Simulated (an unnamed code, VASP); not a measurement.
ReF3: VASP beside the unnamed code

```
CELL_PARAMETERS angstrom
4.07274 0.00000 0.00000
0.00000 4.07274 0.00000
0.00000 0.00000 4.07274
ATOMIC_POSITIONS crystal
Re 0.00000 0.00000 0.00000
F 0.50000 0.00000 0.00000
F 0.00000 0.00000 0.50000
F 0.00000 0.50000 0.00000
```

Alike in both runs: task single point; functional LDA; k mesh 10 × 10 × 10; occupations gaussian, width 0.05 eV; collinear spin.

|  | VASP | unnamed code |
| --- | --- | --- |
| version | VASP 6.6.1 | unnamed code |
| potentials or method | VASP PAW LDA potentials, release 64 (Re, F) | scalar-relativistic, plane waves, PAW |
| plane-wave cutoff (eV) | 520 | 420 |
| valence electrons in the cell | 28 | 36 |

```csv
,VASP,unnamed code,unnamed code less VASP
gap on the k mesh at the Fermi level (eV),none,none,-
pressure (GPa),-9.3,-9.4,-0.08
net moment per atom (μB),0.14,0.36,+0.218
size of the moment on the site where the two differ most (μB),0.47,0.73,+0.262
```

The net moments are unlike, so the other rows may belong to different states. LDA's correlation is that of Perdew and Zunger in VASP and of Perdew and Wang (1992) in the unnamed code. Site moments also hang on the region over which each program counts them. A gap of «none» marks a metal or a gap that the smearing closes. VASP's potentials hold 28 valence electrons a cell and the unnamed code's 36, so a difference there can come from the potentials and not from the codes.

Spin-orbit coupling is off throughout.

Time and hardware:

|  | VASP | unnamed code |
| --- | --- | --- |
| wall time | not given | 7.6 s |
| run on | 1 core | 2 threads |
| processor | Intel Xeon Platinum 8375C (Ice Lake) | Arm Neoverse V2 |
| launch command | `mpirun -np 1 vasp_std > vasp.out` | `dft run input.yaml --threads 2 --pin off --max-ram 2662MiB --backend cpu --events-out ev --progress --plain --runs-dir out` |

Each run was timed once on a host shared with other jobs, which can slow it. A time includes anything else that the run computed. The unnamed code was a development build.
